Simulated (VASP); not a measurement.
Crystal: Mg7Te.

```xyz
8
Lattice="6.5527 0.0000 0.0000 -3.2763 5.6748 0.0000 0.0000 0.0000 5.2789" Properties=species:S:1:pos:R:3 pbc="T T T"
Mg    4.9126    2.8363    0.0000
Mg    3.2763    0.0022    0.0000
Mg    1.6401    2.8363    0.0000
Mg   -1.6552    4.7388    2.6395
Mg    0.0000    1.8719    2.6395
Mg    1.6552    4.7388    2.6395
Mg    3.2763    1.8916    2.6395
Te    0.0000    0.0000    0.0000
```

The cell was generated, and may not be a known phase.

* Program: VASP 6.6.1
* Task: relaxation of cell and atoms
* Functional: PBE
* Potentials or basis: VASP PAW PBE potentials, release 64 (Mg, Te)
* Cutoff: 600 eV
* k mesh: 3 × 3 × 3
* Occupations: gaussian, width 0.2 eV
* Spin: no spin polarisation

At the start: pressure -1.7 GPa; volume 24.54 Å³/atom.

Q: Where does the relaxation end?

A: Over 5 steps the energy falls by 16.2 meV/atom and the volume is 23.32 Å³/atom (-4.9 %); space group P-6m2 (No. 187, to 0.1 Å) before and after.

Step by step:
```csv
step,energy change (eV),largest force (eV/Å),pressure (GPa),volume (Å³)
1,0.0000,0.3343,-1.71,196.30
2,-0.0841,0.3115,-0.46,188.94
3,-0.0999,0.2874,0.43,184.58
4,-0.1174,0.1941,0.28,185.30
5,-0.1294,0.0226,0.08,186.58
```

Final structure:
```xyz
8
Lattice="6.3551 0.0000 0.0000 -3.1776 5.5037 0.0000 0.0000 0.0000 5.3345" Properties=species:S:1:pos:R:3 pbc="T T T"
Mg    4.7505    2.7427    0.0000
Mg    3.1776    0.0183    0.0000
Mg    1.6046    2.7427    0.0000
Mg   -1.5401    4.5583    2.6672
Mg    0.0000    1.8908    2.6672
Mg    1.5401    4.5583    2.6672
Mg    3.1776    1.8346    2.6672
Te    0.0000    0.0000    0.0000
```

Caveat: the k points lie up to 0.39 Å⁻¹ apart in the final cell, too coarse for converged energies and pressures of a metal.

The PBE cell relaxation behind this (8 atoms in its input) took 2.3 min on one MPI rank of Intel Xeon 8481C. The command was `mpirun -np 1 vasp_std > vasp.out`. The host was shared, so the time is rough.
